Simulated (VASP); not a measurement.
Write the native input for VASP 6.6.1 that does the following.

* Task: single point
* Functional: PBEsol
* Potentials or basis: VASP PAW PBE potentials, release 64 (P)
* Cutoff: 520 eV
* k mesh: 12 × 12 × 18
* Occupations: gaussian, width 0.1 eV
* Spin: no spin polarisation
* Dipole correction: no
* Further INCAR settings: ALGO = Normal; EDIFF = 1e-07; NBANDS = 14

The structure of P lies in POSCAR:

```
P
1.0
    4.3823580597      0.0000000000      0.0000000000
   -2.1911790299      3.7952334082      0.0000000000
    0.0000000000      0.0000000000      2.4867410026
P
3
Direct
    0.0000000000      0.0000000000      0.0000000000
    0.3333333333      0.6666666667      0.5000000000
    0.6666666667      0.3333333333      0.5000000000
```

This isn't the form of P at room conditions, which is orthorhombic.

These files were run (other wordings do the same):

INCAR

```
PREC = Accurate
ENCUT = 520
EDIFF = 1E-7
ISMEAR = 0
SIGMA = 0.1
LREAL = F
LASPH = T
NELM = 100
ALGO = Normal
ISIF = 2
LWAVE = F
LCHARG = T
GGA = PS
LELF = T
LVHAR = T
NBANDS = 14
```

KPOINTS

```
regular mesh
0
Gamma
  12 12 18
```

Potentials or basis: VASP PAW PBE potentials, release 64 (P).

Run with:

```sh
$ cat potpaw_PBE.64/P/POTCAR > POTCAR
$ mpirun -np 1 vasp_std > vasp.out
```

It gave:

- Pressure: 0.1 GPa
- Band gap on the k mesh: zero (an odd number of electrons rules out a gap without spin polarisation)

Caveat: the PAW data sets were made with another functional, which shifts forces and pressure a little; an odd number of electrons without spin polarisation forces a metal; a magnetic or distorted state may lie lower.

Wall time 59 s on 1 thread of Intel Xeon 8481C, with other jobs on the host, peak memory 0.21 GiB.
